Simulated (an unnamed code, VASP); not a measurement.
Two plane-wave programs on Si2BN

File INCAR:

```
ALGO = Normal
EDIFF = 1E-7
EDIFFG = -0.04
ENCUT = 600
GGA = PE
IBRION = 2
ISIF = 3
ISMEAR = 0
LASPH = T
LCHARG = F
LREAL = F
LWAVE = F
NELM = 100
NSW = 90
PREC = Accurate
SIGMA = 0.1
```

KPOINTS

```
k-points
0
Gamma
  4 6 4
```

Contents of POSCAR:

```
Si2BN
1.0
    3.8169318689      0.0000000000      0.0000000000
    0.0000000000      3.5902827588      0.0000000000
   -0.1268378405      0.0000000000      6.1033577770
Si B N
4 2 2
Direct
    0.4020168781      0.0000000000      0.7525848414
    0.4322874469      0.0000000000      0.2601307002
    0.8796813201      0.5000000000      0.4976531356
    0.8731252442      0.5000000000      0.0007939968
    0.1008775617      0.0000000000      0.0005257267
    0.1014193001      0.0000000000      0.4957563705
    0.6051254498      0.5000000000      0.7461397089
    0.6054667992      0.5000000000      0.2464155199
```

Input for the unnamed code:

```yaml
crystal:
  lattice:
    - [3.8169318689, 0.0, 0.0]
    - [0.0, 3.5902827588, 0.0]
    - [-0.1268378405, 0.0, 6.103357777]
  atoms:
    - { symbol: Si, position: [0.4020168781, 0.0, 0.7525848414] }
    - { symbol: Si, position: [0.4322874469, 0.0, 0.2601307002] }
    - { symbol: Si, position: [0.8796813201, 0.5, 0.4976531356] }
    - { symbol: Si, position: [0.8731252442, 0.5, 0.0007939968] }
    - { symbol: B, position: [0.1008775617, 0.0, 0.0005257267] }
    - { symbol: B, position: [0.1014193001, 0.0, 0.4957563705] }
    - { symbol: "N", position: [0.6051254498, 0.5, 0.7461397089] }
    - { symbol: "N", position: [0.6054667992, 0.5, 0.2464155199] }
basis:
  ecutwfc: 420
kpoints:
  mp_grid: { grid: [4, 6, 4] }
hamiltonian:
  xc: pbe
scf:
  occupations: { method: gaussian, width: 0.1 }
  lower_state_search: "off"
output:
  forces: true
  stress: true
  eigenvalues: true
relax:
  adjacent_minimum: "off"
  f_tol: 0.04
  max_steps: 70
  cell: { stress_tol: 0.4 }
```

Change from the starting cell: the structure that the rattled cell fell into.

Alike in both runs: task relaxation of cell and atoms; functional PBE; k mesh 4 × 6 × 4; occupations gaussian, width 0.1 eV; no spin polarisation.

|  | VASP | unnamed code |
| --- | --- | --- |
| version | VASP 6.6.1 | unnamed code |
| potentials or method | VASP PAW PBE potentials, release 64 (Si, B, N), cutoff 600 eV | scalar-relativistic, plane waves, PAW |
| valence electrons in the cell | 32 | 32 |

The unnamed code gave:

```
gap on the k mesh at the Fermi level, each at its own relaxed structure (eV) : none
relaxed volume (Å³/atom)                                                     : 11.11
relaxed cell length with the largest relative difference (Å)                 : 4.328
```

**Question.** Which values does VASP return?

**Answer.** gap on the k mesh at the Fermi level, each at its own relaxed structure (eV): none; relaxed volume (Å³/atom): 11.10; relaxed cell length with the largest relative difference (Å): 4.325.

A gap of «none» marks a metal or a gap that the smearing closes.

The k mesh is coarse, so the values compare programs but aren't converged.

How long it took:

- unnamed code: 128 s of wall time on 1 thread of an Intel Xeon at 2.5 GHz (Skylake/Cascade Lake), started by `dft run input.yaml --threads 1 --pin off --max-ram 2560MiB --backend cpu --events-out ev --progress --plain --runs-dir out`.

Each run was timed once on a host shared with other jobs, which can slow it. The unnamed code's time covers its whole relaxation, of 9 steps. The unnamed code was a development build.
